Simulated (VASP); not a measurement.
# Sn (I4_1/amd) in VASP: a series of runs

Sn is run at these levels: PBEsol; tasks: single point.

Program: VASP 6.6.1. These are calculated values, not measurements. Logs are shortened: lines on timing, memory, paths and dates and some standing lists are left out, and cuts for length are marked.

### Step 1. The cell of the first run

It takes space group I4_1/amd (No. 141, tetragonal). Conventional cell: a = 5.792 Å, b = 5.792 Å, c = 3.295 Å, α = 90.00°, β = 90.00°, γ = 90.00°. Within 4.0 Å of Sn (site symmetry -4m2) lie 10 Sn at 3.01 to 3.81 Å.

### Step 2. Single point, PBEsol (strain -0.015 along x and y, +0.030 along z)

INCAR reads:

```
PREC     = Accurate       # precision mode
ENCUT    = 520            # plane-wave cutoff, eV
EDIFF    = 1E-6           # SCF threshold, eV
ISMEAR   = 0              # smearing method
SIGMA    = 0.15           # smearing width, eV
LREAL    = F              # projectors in reciprocal space
LASPH    = T              # aspherical terms in the spheres
NELM     = 100            # most SCF steps
ALGO     = Fast           # electronic algorithm
ISIF     = 2              # what is computed and relaxed
LWAVE    = F              # write WAVECAR
LCHARG   = F              # write CHGCAR
GGA      = PS             # functional
NBANDS   = 21             # bands
```

KPOINTS reads:

```
regular mesh
0
Gamma
  16 16 16
```

POSCAR reads:

```
Sn
1.0
   -2.8960383485      2.8960383485      1.6472810486
    2.8960383485     -2.8960383485      1.6472810486
    2.8960383485      2.8960383485     -1.6472810486
Sn
2
Direct
    0.7500000000      0.2500000000      0.5000000000
    0.0000000000      0.0000000000      0.0000000000
```

Potentials or basis: VASP PAW PBE potentials, release 64 (Sn_d).

Launch:

```sh
$ cat potpaw_PBE.64/Sn_d/POTCAR > POTCAR
$ mpirun -np 1 vasp_std > vasp.out
```

OUTCAR:

```text
PREC = Accurate
   ENCUT = 520
   EDIFF = 1E-6
   ISMEAR = 0
   LREAL = F
   LASPH = T
   NELM = 100
   ISIF = 2
   GGA = PS

 ion  position               nearest neighbor table
   1  0.750  0.250  0.500-   2 3.01   2 3.01   2 3.01   2 3.01
   2  0.000  0.000  0.000-   1 3.01   1 3.01   1 3.01   1 3.01

  LATTYP: Found a body centered tetragonal cell.
 ALAT       =     5.7920766970
 C/A-ratio  =     0.5688049847

  Lattice vectors:

 A1 = (  -2.8960383485,   2.8960383485,   1.6472810486)
 A2 = (   2.8960383485,  -2.8960383485,   1.6472810486)
 A3 = (   2.8960383485,   2.8960383485,  -1.6472810486)

Analysis of symmetry for initial positions (statically):
=====================================================================
 Subroutine PRICEL returns:
 Original cell was already a primitive cell.

 Routine SETGRP: Setting up the symmetry group for a
 body centered tetragonal supercell.

 Subroutine GETGRP returns: Found 16 space group operations
 (whereof  8 operations were pure point group operations)
 out of a pool of 16 trial point group operations.

The static configuration has the point symmetry D_2d.
 The point group associated with its full space group is D_4h.

Analysis of symmetry for dynamics (positions and initial velocities):
=====================================================================
 Subroutine PRICEL returns:
 Original cell was already a primitive cell.

 Routine SETGRP: Setting up the symmetry group for a
 body centered tetragonal supercell.

 Subroutine GETGRP returns: Found 16 space group operations
 (whereof  8 operations were pure point group operations)
 out of a pool of 16 trial point group operations.

The dynamic configuration has the point symmetry D_2d.
 The point group associated with its full space group is D_4h.

 Subroutine INISYM returns: Found 16 space group operations
 (whereof  8 operations are pure point group operations),
 and found     1 'primitive' translations

----------------------------------------------------------------------------------------

                                     Primitive cell

  volume of cell :      55.2632

  direct lattice vectors                    reciprocal lattice vectors
    -2.896038348  2.896038348  1.647281049     0.000000000  0.172649647  0.303530476
[... 76 lines left out ...]
 SYSTEM =  unknown system
   PREC   = accura    normal or accurate (medium, high low for compatibility)
   ISTART =      0    job   : 0-new  1-cont  2-samecut
   ICHARG =      2    charge: 1-file 2-atom 10-const
   ISPIN  =      1    spin polarized calculation?
   LNONCOLLINEAR =      F non collinear calculations
   LSORBIT =      F    spin-orbit coupling
   LASPH  =      T    aspherical Exc in radial PAW
   ENCUT  =  520.0 eV  38.22 Ry    6.18 a.u.   8.21  8.21  8.21*2*pi/ulx,y,z
   NELM   =    100;   NELMIN=  2; NELMDL= -5     # of ELM steps
   EDIFF  = 0.1E-05   stopping-criterion for ELM
   LREAL  =      F    real-space projection
   EDIFFG = 0.1E-04   stopping-criterion for IOM
   NSW    =      0    number of steps for IOM
   IBRION =     -1    ionic relax: 0-MD 1-quasi-New 2-CG
   NFREE  =      0    steps in history (QN), initial steepest desc. (CG)
   ISIF   =      2    stress and relaxation
   ISYM   =      2    0-nonsym 1-usesym 2-fastsym
   POTIM  = 0.5000    time-step for ionic-motion
   TEBEG  =    0.0;   TEEND  =   0.0 temperature during run
   PSTRESS=    0.0 pullay stress
   NELECT =      28.0000    total number of electrons
   NUPDOWN=      -1.0000    fix difference up-down
   EMIN   =  10.00;   EMAX   =-10.00  energy-range for DOS
   EFERMI =   0.00;   METHOD = LEGACY
   ISMEAR =     0;   SIGMA  =   0.15  broadening in eV -4-tet -1-fermi 0-gaus
   EFERMI_NEDOS =   21; number of points for ismear=-14 and -15
   IALGO  =     68    algorithm
   IMIX   =      4    mixing-type and parameters
     AMIX     =   0.40;   BMIX     =  1.00
     AMIX_MAG =   1.60;   BMIX_MAG =  1.00
  volume/ion in A,a.u.               =      27.63       186.47
  Fermi-wavevector in a.u.,A,eV,Ry     =   1.305115  2.466309 23.175141  1.703325
  Thomas-Fermi vector in A             =   2.436005
   LORBIT       =      0    0 simple, 1 ext, 2 COOP (PROOUT), +10 PAW based schemes
   GGA     = PS    functional components
   LHFCALC =     F    Hartree Fock is set to
   AEXX    =    0.0000 exact exchange contribution
   IVDW    =     0    specifies the selected vdW correction
   LEPSILON=     F    determine dielectric tensor
   LRPA    =     F    only Hartree local field effects (RPA)
 non-spin polarized calculation
 RMM-DIIS sequential band-by-band and
 Gauss-broadening in eV      SIGMA  =   0.15
  energy-cutoff  :      520.00
  volume of cell :       55.26
 maximum number of plane-waves:      1501
 NGX is ok and might be reduce to    36

 number of electron      28.0000011 magnetization

 Free energy of the ion-electron system (eV)
  ---------------------------------------------------
  ext. energy  EPLUGINS =         0.00000000
  ---------------------------------------------------
  free energy    TOTEN  =        -8.50317848 eV

  energy without entropy =       -8.49352742  energy(sigma->0) =       -8.49835295

 E-fermi :   7.6076     XC(G=0): -10.3658

 val. band max:        7.6065154772   @ k =  -0.2500   0.1875   0.0000
 cond. band min:       7.6174506882   @ k =  -0.1875  -0.1875   0.0625
 fundamental gap:      0.0109352110
 Fermi energy:         7.6076390436

 k-point     1 :       0.0000    0.0000    0.0000
  band No.  band energies     occupation
      1     -13.9509      2.00000
      2     -13.8262      2.00000
      3     -13.8217      2.00000
      4     -13.7715      2.00000
      5     -13.6725      2.00000
      6     -13.6725      2.00000
[... 565 lines left out ...]
     20      17.6750      0.00000
     21      17.7143      0.00000

 [... further k-points ...]
[... 5 lines left out ...]
  --------------------------------------------------------------------------------------
  -------------------------------------------------------------------------------------
  Total       -0.1386331     -0.1386331     -1.0453789      0.0000000     -0.0000000      0.0000000
  in kB       -4.0192133     -4.0192133    -30.3073513      0.0000000     -0.0000000      0.0000000
  external PRESSURE =     -12.7819260 kB  Pullay stress =       0.0000000 kB

 VOLUME and BASIS-vectors are now :
 -----------------------------------------------------------------------------
  energy-cutoff  :      520.00
  volume of cell :       55.26
      direct lattice vectors                 reciprocal lattice vectors
    -2.896038348  2.896038348  1.647281049     0.000000000  0.172649647  0.303530476
     2.896038348 -2.896038348  1.647281049     0.172649647  0.000000000  0.303530476
     2.896038348  2.896038348 -1.647281049     0.172649647  0.172649647  0.000000000

 POSITION                                       TOTAL-FORCE (eV/Angst)
 -----------------------------------------------------------------------------------
     -0.00000      2.89604      0.82364         0.000000     -0.000000      0.000000
      0.00000      0.00000      0.00000        -0.000000      0.000000     -0.000000
 -----------------------------------------------------------------------------------
    total drift:                               -0.000000      0.000000     -0.000000

  FREE ENERGIE OF THE ION-ELECTRON SYSTEM (eV)
  ---------------------------------------------------
  free  energy   TOTEN  =        -8.5031784802 eV

  energy  without entropy=       -8.4935274175  energy(sigma->0) =       -8.49835295
```

Run time: 3.4 min. Hardware: 1 thread of Intel Xeon 6975P-C (Granite Rapids), shared host; peak memory 0.43 GiB.

What came out:

```
Free energy            : -8.5032 eV
Pressure               : -1.3 GPa
Band gap on the k mesh : zero (bands 14 and 15 overlap by 4.61 eV)
```

Stress tensor (GPa, compression positive):
```
-0.40  0.00  0.00
 0.00 -0.40  0.00
 0.00  0.00 -3.03
```

Caveat: the cell differs from its parent crystal (strain -0.015 along x and y, +0.030 along z); the PAW data sets were made with another functional, which shifts forces and pressure a little; spin-orbit coupling is left out, which moves the levels of the heavy elements.

### Step 3. Single point, PBEsol (strain +0.015 along x and y, -0.030 along z)

INCAR reads:

```
PREC = Accurate ; ENCUT = 520
EDIFF = 1E-6 ; ISMEAR = 0
SIGMA = 0.15 ; LREAL = False
LASPH = True ; NELM = 60
ALGO = Fast ; ISIF = 2
LWAVE = False ; LCHARG = False
GGA = PS ; NBANDS = 21
```

KPOINTS reads:

```
Automatic mesh
0
Gamma
  16 16 16
```

POSCAR reads:

```
Sn
1.0
   -2.9842425621      2.9842425621      1.5513229292
    2.9842425621     -2.9842425621      1.5513229292
    2.9842425621      2.9842425621     -1.5513229292
Sn
2
Direct
    0.7500000000      0.2500000000      0.5000000000
    0.0000000000      0.0000000000      0.0000000000
```

Potentials or basis: VASP PAW PBE potentials, release 64 (Sn_d).

Launch:

```sh
$ cat potpaw_PBE.64/Sn_d/POTCAR > POTCAR
$ mpirun -np 1 vasp_std > vasp.out
```

Run time: 3.1 min. Hardware: 1 thread of Intel Xeon 6975P-C (Granite Rapids), shared host; peak memory 0.44 GiB.

It converged, with:

- Free energy: -8.5094 eV
- Pressure: -1.4 GPa
- Band gap on the k mesh: zero (bands 14 and 15 overlap by 3.82 eV)

Stress tensor (GPa, compression positive):
```
-2.36  0.00  0.00
 0.00 -2.36  0.00
 0.00  0.00  0.43
```

Levels at points of the mesh, in eV from the Fermi level:
```csv
k point,band 12,band 13,band 14,band 15,band 16,band 17
"(0.00, 0.00, 0.00)",-4.14,-2.06,-2.06,2.86,5.75,5.75
"(0.50, 0.00, 0.00)",-5.15,-2.36,-1.79,-0.86,2.37,2.80
"(0.50, 0.50, 0.00)",-8.87,0.40,0.40,1.20,1.20,6.73
"(0.50, 0.50, 0.50)",-7.69,-4.71,-4.71,5.89,5.89,8.60
```

Caveat: the cell differs from its parent crystal (strain +0.015 along x and y, -0.030 along z); the PAW data sets were made with another functional, which shifts forces and pressure a little; spin-orbit coupling is left out, which moves the levels of the heavy elements.

The gap in the log of VASP goes by the Fermi energy; the results here count the filled bands.